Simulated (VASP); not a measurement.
Write the native input for VASP 6.6.1 that does the following.

```
Task                   : relaxation of cell and atoms
Functional             : LDA
Potentials or basis    : VASP PAW LDA potentials, release 64 (K_sv, Br)
Cutoff                 : 500 eV
k mesh                 : 6 × 6 × 6
Occupations            : gaussian, width 0.02 eV
Spin                   : no spin polarisation
Dipole correction      : no
Further INCAR settings : ALGO = Normal; EDIFF = 1e-07; IBRION = 2; EDIFFG = -0.005; NSW = 100; ISIF = 3
```

The structure of KBr lies in POSCAR:

```
KBr
1.0
    0.0000000000      3.1871868195      3.1871868195
    3.1871868195      0.0000000000      3.1871868195
    3.1871868195      3.1871868195      0.0000000000
K Br
1 1
Direct
    0.0000000000      0.0000000000      0.0000000000
    0.5000000000      0.5000000000      0.5000000000
```

These files were run (other wordings do the same):

INCAR

```
PREC = Accurate
ENCUT = 500
EDIFF = 1E-7
ISMEAR = 0
SIGMA = 0.02
LREAL = F
LASPH = T
NELM = 120
ALGO = Normal
ISIF = 3
LWAVE = F
LCHARG = F
GGA = CA
IBRION = 2
NSW = 100
EDIFFG = -0.005
GGA_COMPAT = F
NELMIN = 4
```

KPOINTS

```
regular mesh
0
Gamma
  6 6 6
```

Potentials or basis: VASP PAW LDA potentials, release 64 (K_sv, Br).

Command:

```sh
$ cat potpaw_LDA.64/K_sv/POTCAR potpaw_LDA.64/Br/POTCAR > POTCAR
$ mpirun -np 1 vasp_std > vasp.out
```

Results of the run:

```json
{
  "Relaxed volume": "32.44 Å³/atom",
  "Relaxed cell": "a = 4.510 Å, b = 4.510 Å, c = 4.510 Å, α = 60.00°, β = 60.00°, γ = 60.00°",
  "Space group after relaxing (to 0.1 Å)": "Fm-3m (No. 225)",
  "Energy gained by relaxing": "0.0 meV/atom",
  "Ionic steps": "2",
  "Pressure after relaxing": "0.0 GPa",
  "Band gap on the k mesh": "4.32 eV"
}
```

Wall time 15 s on 1 thread of Intel Xeon 8481C (shared host), peak memory 0.18 GiB.
